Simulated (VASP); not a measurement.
# In2SiS (P-6m2) in VASP: notebook

The runs below take In2SiS through relaxation of cell and atoms, single point, with PBE.

All numbers are computed with VASP 6.6.1; they aren't measurements. Logs are shortened: lines on timing, memory, paths and dates and some standing lists are left out, and cuts for length are marked.

## Step 1: The cell of the first run

The structure is hexagonal, space group P-6m2 (No. 187). Conventional cell: a = 4.431 Å, b = 4.431 Å, c = 6.485 Å, α = 90.00°, β = 90.00°, γ = 120.00°. Within 3.4 Å of In (site symmetry -6m2) lie 3 In at 2.56 Å. Within 3.4 Å of In (site symmetry -6m2) lie 3 In at 2.56 Å and 2 Si at 3.24 Å. Si (site symmetry -6m2) has 3 S at 2.56 Å and 2 In at 3.24 Å within 3.4 Å. S (site symmetry -6m2) has 3 Si at 2.56 Å within 3.4 Å.

The cell was generated, and may not be a known phase.

## Step 2: Relaxation of cell and atoms, PBE

INCAR reads:

```
  PREC = Accurate
  ENCUT = 600
  EDIFF = 1E-7
  ISMEAR = 0
  SIGMA = 0.1
  LREAL = F
  LASPH = T
  NELM = 80
  ALGO = Normal
  ISIF = 3
  LWAVE = F
  LCHARG = F
  GGA = PE
  IBRION = 2
  NSW = 90
  EDIFFG = -0.04
```

KPOINTS reads:

```
Automatic mesh
0
Gamma
  6 6 4
```

POSCAR reads:

```
In2SiS
1.0
    4.4313528700      0.0000000000      0.0000000000
   -2.2156764400      3.8376641600      0.0000000000
    0.0000000000      0.0000000000      6.4850127300
In Si S
2 1 1
Direct
    0.3333333300      0.6666666700      0.0000000000
    0.0000000000      0.0000000000      0.0000000000
    0.0000000000      0.0000000000      0.5000000000
    0.6666666700      0.3333333300      0.5000000000
```

Potentials or basis: VASP PAW PBE potentials, release 64 (In_d, Si, S).

The run is started by

```bash
> cat potpaw_PBE.64/In_d/POTCAR potpaw_PBE.64/Si/POTCAR potpaw_PBE.64/S/POTCAR > POTCAR
> mpirun -np 1 vasp_std > vasp.out
```

OUTCAR:

```text
PREC = Accurate
   ENCUT = 600
   EDIFF = 1E-7
   ISMEAR = 0
   LREAL = F
   LASPH = T
   NELM = 80
   ISIF = 3
   GGA = PE
   IBRION = 2
   NSW = 90
   EDIFFG = -0.04

 ion  position               nearest neighbor table
   1  0.333  0.667  0.000-   2 2.56   2 2.56   2 2.56
   2  0.000  0.000  0.000-   1 2.56   1 2.56   1 2.56   3 3.24   3 3.24
   3  0.000  0.000  0.500-   4 2.56   4 2.56   4 2.56   2 3.24   2 3.24
   4  0.667  0.333  0.500-   3 2.56   3 2.56   3 2.56

  LATTYP: Found a hexagonal cell.
 ALAT       =     4.4313528700
 C/A-ratio  =     1.4634385751

  Lattice vectors:

 A1 = (   4.4313528700,   0.0000000000,   0.0000000000)
 A2 = (  -2.2156764400,   3.8376641600,   0.0000000000)
 A3 = (   0.0000000000,   0.0000000000,   6.4850127300)

Analysis of symmetry for initial positions (statically):
=====================================================================
 Subroutine PRICEL returns:
 Original cell was already a primitive cell.

 Routine SETGRP: Setting up the symmetry group for a
 hexagonal supercell.

 Subroutine GETGRP returns: Found 12 space group operations
 (whereof 12 operations were pure point group operations)
 out of a pool of 24 trial point group operations.

The static configuration has the point symmetry D_3h.

Analysis of symmetry for dynamics (positions and initial velocities):
=====================================================================
 Subroutine PRICEL returns:
 Original cell was already a primitive cell.

 Routine SETGRP: Setting up the symmetry group for a
 hexagonal supercell.

 Subroutine GETGRP returns: Found 12 space group operations
 (whereof 12 operations were pure point group operations)
 out of a pool of 24 trial point group operations.

The dynamic configuration has the point symmetry D_3h.

 Subroutine INISYM returns: Found 12 space group operations
 (whereof 12 operations are pure point group operations),
 and found     1 'primitive' translations

----------------------------------------------------------------------------------------

                                     Primitive cell

  volume of cell :     110.2844

  direct lattice vectors                    reciprocal lattice vectors
     4.431352870  0.000000000  0.000000000     0.225664719  0.130287586  0.000000000
    -2.215676440  3.837664160  0.000000000     0.000000000  0.260575172  0.000000000
     0.000000000  0.000000000  6.485012730     0.000000000  0.000000000  0.154201702

  length of vectors
     4.431352870  4.431352874  6.485012730     0.260575173  0.260575172  0.154201702

  position of ions in fractional coordinates (direct lattice)
     0.333333330  0.666666670  0.000000000
     0.000000000  0.000000000  0.000000000
     0.000000000  0.000000000  0.500000000
     0.666666670  0.333333330  0.500000000

  ion indices of the primitive-cell ions
   primitive index   ion index
                 1           1
                 2           2
                 3           3
                 4           4

----------------------------------------------------------------------------------------

 KPOINTS: Automatic mesh

Automatic generation of k-mesh.
 Grid dimensions read from file:
 generate k-points for:    6    6    4

 Generating k-lattice:

  Cartesian coordinates                     Fractional coordinates (reciprocal lattice)
     0.037610786  0.021714598  0.000000000     0.166666667  0.000000000  0.000000000
     0.000000000  0.043429195  0.000000000     0.000000000  0.166666667  0.000000000
     0.000000000  0.000000000  0.038550425     0.000000000  0.000000000  0.250000000

  Length of vectors
     0.043429195  0.043429195  0.038550425

  Shift w.r.t. Gamma in fractional coordinates (k-lattice)
     0.000000000  0.000000000  0.000000000

 Subroutine IBZKPT returns following result:
 ===========================================

 Found     21 irreducible k-points:

 Following reciprocal coordinates:
            Coordinates               Weight
  0.000000  0.000000  0.000000      1.000000
  0.166667  0.000000  0.000000      6.000000
  0.333333  0.000000  0.000000      6.000000
  0.500000  0.000000  0.000000      3.000000
  0.166667  0.166667  0.000000      6.000000
  0.333333  0.166667  0.000000     12.000000
[... 13 lines left out ...]
  0.333333  0.166667  0.500000     12.000000
  0.333333  0.333333  0.500000      2.000000
   k-points           NKPTS =     21   k-points in BZ     NKDIM =     21   number of bands    NBANDS=     22
   number of dos      NEDOS =    301   number of ions     NIONS =      4
   total plane-waves  NPLWV =  69984
   dimension x,y,z NGX =    36 NGY =   36 NGZ =   54
   dimension x,y,z NGXF=    72 NGYF=   72 NGZF=  108
   ions per type =               2   1   1
   NGX,Y,Z   is equivalent  to a cutoff of  13.51, 13.51, 13.84 a.u.
   NGXF,Y,Z  is equivalent  to a cutoff of  27.01, 27.01, 27.69 a.u.
 SYSTEM =  unknown system
   PREC   = accura    normal or accurate (medium, high low for compatibility)
   ISTART =      0    job   : 0-new  1-cont  2-samecut
   ICHARG =      2    charge: 1-file 2-atom 10-const
   ISPIN  =      1    spin polarized calculation?
   LNONCOLLINEAR =      F non collinear calculations
   LSORBIT =      F    spin-orbit coupling
   LASPH  =      T    aspherical Exc in radial PAW
   ENCUT  =  600.0 eV  44.10 Ry    6.64 a.u.   8.85  8.85 12.95*2*pi/ulx,y,z
   NELM   =     80;   NELMIN=  2; NELMDL= -5     # of ELM steps
   EDIFF  = 0.1E-06   stopping-criterion for ELM
   LREAL  =      F    real-space projection
   EDIFFG = -.4E-01   stopping-criterion for IOM
   NSW    =     90    number of steps for IOM
   IBRION =      2    ionic relax: 0-MD 1-quasi-New 2-CG
   NFREE  =      1    steps in history (QN), initial steepest desc. (CG)
   ISIF   =      3    stress and relaxation
   ISYM   =      2    0-nonsym 1-usesym 2-fastsym
   POTIM  = 0.5000    time-step for ionic-motion
   TEBEG  =    0.0;   TEEND  =   0.0 temperature during run
   PSTRESS=    0.0 pullay stress
   NELECT =      36.0000    total number of electrons
   NUPDOWN=      -1.0000    fix difference up-down
   EMIN   =  10.00;   EMAX   =-10.00  energy-range for DOS
   EFERMI =   0.00;   METHOD = LEGACY
   ISMEAR =     0;   SIGMA  =   0.10  broadening in eV -4-tet -1-fermi 0-gaus
   EFERMI_NEDOS =   21; number of points for ismear=-14 and -15
   IALGO  =     38    algorithm
   IMIX   =      4    mixing-type and parameters
     AMIX     =   0.40;   BMIX     =  1.00
     AMIX_MAG =   1.60;   BMIX_MAG =  1.00
  volume/ion in A,a.u.               =      27.57       186.06
  Fermi-wavevector in a.u.,A,eV,Ry     =   1.127209  2.130115 17.287551  1.270599
  Thomas-Fermi vector in A             =   2.263894
   LORBIT       =      0    0 simple, 1 ext, 2 COOP (PROOUT), +10 PAW based schemes
   GGA     = PE    functional components
   LHFCALC =     F    Hartree Fock is set to
   AEXX    =    0.0000 exact exchange contribution
   IVDW    =     0    specifies the selected vdW correction
   LEPSILON=     F    determine dielectric tensor
   LRPA    =     F    only Hartree local field effects (RPA)
 conjugate gradient relaxation of ions
 non-spin polarized calculation
 Gauss-broadening in eV      SIGMA  =   0.10
  energy-cutoff  :      600.00
  volume of cell :      110.28
 maximum number of plane-waves:      3705
 NGX is ok and might be reduce to    36

--------------------------------------- Ionic step        1  -------------------------------------------

 number of electron      36.0000009 magnetization

 Free energy of the ion-electron system (eV)
  ---------------------------------------------------
  ext. energy  EPLUGINS =         0.00000000
  ---------------------------------------------------
  free energy    TOTEN  =       -12.24414590 eV

  energy without entropy =      -12.22690992  energy(sigma->0) =      -12.23552791

------------------------ aborting loop because EDIFF is reached ----------------------------------------

  FORCE on cell =-STRESS in cart. coord.  units (eV):
  Direction    XX          YY          ZZ          XY          YZ          ZX
  --------------------------------------------------------------------------------------
  -------------------------------------------------------------------------------------
  Total        6.1593350      6.1593350     -3.3527865     -0.0000000      0.0000000      0.0000000
  in kB       89.4808857     89.4808857    -48.7082303     -0.0000001      0.0000000      0.0000000
  external PRESSURE =      43.4178470 kB  Pullay stress =       0.0000000 kB
[... 99 lines left out ...]
  energy  without entropy=      -12.6444259701  energy(sigma->0) =      -12.65542326

--------------------------------------- Ionic step        4  -------------------------------------------

 number of electron      36.0000005 magnetization

 E-fermi :   4.1614     XC(G=0):  -8.8430

 val. band max:        4.1573900130   @ k =   0.1667   0.1667   0.5000
 cond. band min:       4.1789161453   @ k =   0.1667   0.1667   0.0000
 fundamental gap:      0.0215261322
 Fermi energy:         4.1614230996

 k-point     1 :       0.0000    0.0000    0.0000
  band No.  band energies     occupation
      1     -10.7037      2.00000
      2     -10.5486      2.00000
      3     -10.5486      2.00000
      4     -10.5275      2.00000
      5     -10.5275      2.00000
      6     -10.1384      2.00000
[... 701 lines left out ...]
  energy  without entropy=      -12.7939465093  energy(sigma->0) =      -12.80700803

--------------------------------------- Ionic step        9  -------------------------------------------

 number of electron      35.9999993 magnetization

 Free energy of the ion-electron system (eV)
  ---------------------------------------------------
  ext. energy  EPLUGINS =         0.00000000
  ---------------------------------------------------
  free energy    TOTEN  =       -12.82132551 eV

  energy without entropy =      -12.79576364  energy(sigma->0) =      -12.80854457

 E-fermi :   4.7897     XC(G=0):  -9.1142

 val. band max:        4.7827398585   @ k =   0.3333   0.1667   0.5000
 cond. band min:       4.8124403032   @ k =   0.1667   0.1667   0.0000
 fundamental gap:      0.0297004447
 Fermi energy:         4.7896737803

 k-point     1 :       0.0000    0.0000    0.0000
  band No.  band energies     occupation
      1     -10.1545      2.00000
      2      -9.9989      2.00000
      3      -9.9989      2.00000
      4      -9.9717      2.00000
      5      -9.9717      2.00000
      6      -9.6044      2.00000
[... 545 lines left out ...]
  FREE ENERGIE OF THE ION-ELECTRON SYSTEM (eV)
  ---------------------------------------------------
  free  energy   TOTEN  =       -12.8213255072 eV

  energy  without entropy=      -12.7957636357  energy(sigma->0) =      -12.80854457

 reached required accuracy - stopping structural energy minimisation
```

It took 3.9 min on 1 thread of Intel Xeon 6975P-C (Granite Rapids), shared host; peak memory 0.3 GiB.

What came out:

```yaml
Free_energy: -12.8213 eV
Relaxed_volume: 27.31 Å³/atom
Relaxed_cell: a = 4.728 Å, b = 4.728 Å, c = 5.643 Å, α = 90.00°, β = 90.00°, γ = 120.00°
Space_group_after_relaxing_to_0.1_Å: P-6m2 (No. 187)
Energy_gained_by_relaxing: 144.3 meV/atom
Ionic_steps: 9
Pressure_after_relaxing: 0.0 GPa
Band_gap_on_the_k_mesh: zero (bands 18 and 19 overlap by 1.43 eV)
```

Step by step:
```
step  energy change (eV)  largest force (eV/Å)  pressure (GPa)  volume (Å³)
   1              0.0000                0.0000            4.34       110.28
   2             -0.4190                0.0000           -2.41       122.13
   3             -0.4223                0.0000           -1.93       120.84
   4             -0.5146                0.0000           -1.29       115.97
   5             -0.5699                0.0000           -0.28       110.79
   6             -0.4652                0.0000            3.18       100.51
   7             -0.5758                0.0000            0.20       108.93
   8             -0.5759                0.0000            0.28       108.65
   9             -0.5772                0.0000            0.00       109.24
```

Final structure:
```yaml
crystal:
  lattice:
    - [4.72787, 0.00000, 0.00000]
    - [-2.36393, 4.09446, 0.00000]
    - [0.00000, 0.00000, 5.64310]
  atoms:
    - { symbol: In, position: [0.33333, 0.66667, 0.00000] }
    - { symbol: In, position: [0.00000, 0.00000, 0.00000] }
    - { symbol: Si, position: [0.00000, 0.00000, 0.50000] }
    - { symbol: S, position: [0.66667, 0.33333, 0.50000] }
```

Levels at points of the mesh, in eV from the Fermi level:
```tsv
k point	band 14	band 15	band 16	band 17	band 18	band 19	band 20	band 21	band 22
(0.00, 0.00, 0.00)	-3.86	-2.97	-2.97	0.15	0.17	0.17	1.31	2.93	2.93
(0.50, 0.00, 0.00)	-4.02	-3.68	-2.50	-1.57	-1.00	0.10	2.16	2.33	2.98
(0.00, 0.00, 0.50)	-2.90	-2.90	-1.43	0.14	0.99	0.99	1.17	1.37	1.37
(0.50, 0.00, 0.50)	-4.95	-3.45	-2.00	-1.45	-0.55	1.42	1.77	3.63	4.20
```

Caveat: spin-orbit coupling is left out, which moves the levels of the heavy elements.

## Step 3: Single point, PBE

This run uses another cell than the first one, of 27.25 Å³/atom.

INCAR reads:

```
PREC = Accurate
ENCUT = 520
EDIFF = 1E-6
ISMEAR = 0
SIGMA = 0.1
LREAL = F
LASPH = T
NELM = 60
ALGO = Normal
ISIF = 2
LWAVE = F
LCHARG = F
GGA = PE
NBANDS = 26
```

KPOINTS reads:

```
Automatic mesh
0
Gamma
  12 12 8
```

POSCAR reads:

```
In2SiS
1.0
    4.7513507890      0.0000000000      0.0000000000
   -2.3756753945      4.1147904856      0.0000000000
    0.0000000000      0.0000000000      5.5743105578
In Si S
2 1 1
Direct
    0.3333333333      0.6666666667      0.0000000000
    0.0000000000      0.0000000000      0.0000000000
    0.0000000000      0.0000000000      0.5000000000
    0.6666666667      0.3333333333      0.5000000000
```

Potentials or basis: VASP PAW PBE potentials, release 64 (In_d, Si, S).

The run is started by

```bash
> cat potpaw_PBE.64/In_d/POTCAR potpaw_PBE.64/Si/POTCAR potpaw_PBE.64/S/POTCAR > POTCAR
> mpirun -np 1 vasp_std > vasp.out
```

Run time: 1.9 min. Hardware: 1 thread of Intel Xeon 6975P-C (Granite Rapids), shared host; peak memory 0.39 GiB.

The run converged. Its results:

* Free energy: -12.8702 eV
* Pressure: 0.0 GPa
* Band gap on the k mesh: zero (bands 18 and 19 overlap by 1.44 eV)

Levels at points of the mesh, in eV from the Fermi level:
| k point | band 14 | band 15 | band 16 | band 17 | band 18 | band 19 | band 20 | band 21 | band 22 | band 23 |
| --- | --- | --- | --- | --- | --- | --- | --- | --- | --- | --- |
| (0.00, 0.00, 0.00) | -3.85 | -2.95 | -2.95 | 0.09 | 0.09 | 0.11 | 1.20 | 2.98 | 2.98 | 3.88 |
| (0.50, 0.00, 0.00) | -3.93 | -3.67 | -2.52 | -1.58 | -0.98 | 0.14 | 2.17 | 2.25 | 2.96 | 3.83 |
| (0.00, 0.00, 0.50) | -2.88 | -2.88 | -1.34 | 0.01 | 0.94 | 0.94 | 1.28 | 1.33 | 1.33 | 4.01 |
| (0.50, 0.00, 0.50) | -4.95 | -3.42 | -2.03 | -1.44 | -0.56 | 1.42 | 1.87 | 3.61 | 3.63 | 4.30 |

Caveat: spin-orbit coupling is left out, which moves the levels of the heavy elements.

The gap in the log of VASP goes by the Fermi energy; the results here count the filled bands.